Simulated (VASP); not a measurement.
Wanted: the native input for a VASP 6.6.1 run.

| Property | Result |
| --- | --- |
| Task | single point |
| Functional | PBEsol |
| Potentials or basis | VASP PAW PBE potentials, release 64 (Ga_d, As) |
| Cutoff | 500 eV |
| k mesh | 10 × 10 × 10 |
| Occupations | gaussian, width 0.01 eV |
| Spin | no spin polarisation |
| Dipole correction | no |
| Further INCAR settings | ALGO = Normal; EDIFF = 1e-06; NBANDS = 16 |

The structure of GaAs lies in POSCAR:

```
GaAs
1.0
   -0.0215894369      2.8364216697      2.8580111066
    2.8364216697     -0.0215894369      2.8580111066
    2.8148322328      2.8148322328      0.0000000000
Ga As
1 1
Direct
   -0.0010111454     -0.0010111454      0.0010111454
    0.2510111454      0.2510111454      0.2489888546
```

One way to write it, as run:

INCAR

```
SYSTEM = GaAs
  PREC = Accurate
  ENCUT = 500
  EDIFF = 1E-6
  ISMEAR = 0
  SIGMA = 0.01
  LREAL = .False.
  LASPH = .True.
  NELM = 120
  ALGO = Normal
  ISIF = 2
  LWAVE = .False.
  LCHARG = .True.
  GGA = PS
  LELF = .True.
  LVHAR = .True.
  NBANDS = 16
  GGA_COMPAT = .False.
```

KPOINTS

```
regular mesh
0
Gamma
  10 10 10
  0 0 0
```

Potentials or basis: VASP PAW PBE potentials, release 64 (Ga_d, As).

The run is started by

```console
$ cat potpaw_PBE.64/Ga_d/POTCAR potpaw_PBE.64/As/POTCAR > POTCAR
$ mpirun -np 1 vasp_std > vasp.out
```

It gave:

```json
{"Pressure": "-0.8 GPa", "Band gap on the k mesh": "0.25 eV"}
```

Caveat: semilocal functionals underestimate gaps, and a narrow one can read as zero; the PAW data sets were made with another functional, which shifts forces and pressure a little.

Wall time 97 s on 1 thread of Intel Xeon 8259CL, with other jobs on the host, peak memory 0.26 GiB.
